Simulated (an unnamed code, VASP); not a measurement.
## One calculation of Ir, two programs

The input POSCAR:

```
Ir
1.0
    3.4412818680      0.0000000000      0.0000000000
   -1.7206409340      2.9802375193      0.0000000000
    0.0000000000      0.0000000000      5.6781150822
Ir
4
Direct
    0.3333333333      0.6666666667      0.4375000000
    0.6666666667      0.3333333333      0.9375000000
    0.6666666667      0.3333333333      0.5625000000
    0.3333333333      0.6666666667      0.0625000000
```

INCAR.step1

```
PREC = Accurate
ENCUT = 620
ISMEAR = 0
SIGMA = 0.1
LREAL = F
LASPH = T
NELM = 120
NBANDS = 42
GGA = PE
ALGO = Normal
EDIFF = 1E-5
LWAVE = T
LCHARG = F
GGA_COMPAT = F
```

File INCAR.step2:

```
PREC = Accurate
ENCUT = 620
EDIFF = 1E-6
ISMEAR = 0
SIGMA = 0.1
LREAL = F
LASPH = T
NELM = 120
ALGO = Normal
ISIF = 2
LWAVE = F
LCHARG = T
METAGGA = R2SCAN
LMIXTAU = T
LELF = T
LVHAR = T
NBANDS = 42
ISTART = 1
GGA_COMPAT = F
```

Contents of KPOINTS:

```
regular mesh
0
Gamma
  6 6 4
```

Input for the unnamed code:

```yaml
crystal:
  lattice:
    - [3.441281868, 0.0, 0.0]
    - [-1.720640934, 2.9802375193, 0.0]
    - [0.0, 0.0, 5.6781150822]
  atoms:
    - { symbol: Ir, position: [0.3333333333, 0.6666666667, 0.4375] }
    - { symbol: Ir, position: [0.6666666667, 0.3333333333, 0.9375] }
    - { symbol: Ir, position: [0.6666666667, 0.3333333333, 0.5625] }
    - { symbol: Ir, position: [0.3333333333, 0.6666666667, 0.0625] }
basis:
  ecutwfc: 500
kpoints:
  mp_grid: { grid: [6, 6, 4] }
hamiltonian:
  xc: r2scan
scf:
  occupations: { method: gaussian, width: 0.1 }
  lower_state_search: "off"
output:
  forces: true
  stress: true
  eigenvalues: true
```

Alike in both runs: task single point; functional r2SCAN; k mesh 6 × 6 × 4; occupations gaussian, width 0.1 eV; no spin polarisation.

|  | VASP | unnamed code |
| --- | --- | --- |
| version | VASP 6.6.1 | unnamed code |
| potentials or method | VASP PAW PBE potentials, release 64 (Ir_sv_GW) | scalar-relativistic, plane waves, PAW |
| plane-wave cutoff (eV) | 620 | 500 |
| valence electrons in the cell | 68 | 68 |

The unnamed code gave:

| Property | Result |
| --- | --- |
| gap on the k mesh at the Fermi level (eV) | none |
| rms of the force components (eV/Å) | 0.478 |

Problem. Which values does VASP return?

Solution. gap on the k mesh at the Fermi level (eV): none; rms of the force components (eV/Å): 0.488.

VASP's potentials were made for PBE, not for r2SCAN. Atom by atom the forces differ by 0.010 eV/Å (rms over components). A gap of «none» marks a metal or a gap that the smearing closes. With one functional, cell and mesh, what is left measures potentials, basis and numerics.

Spin-orbit coupling is off throughout.
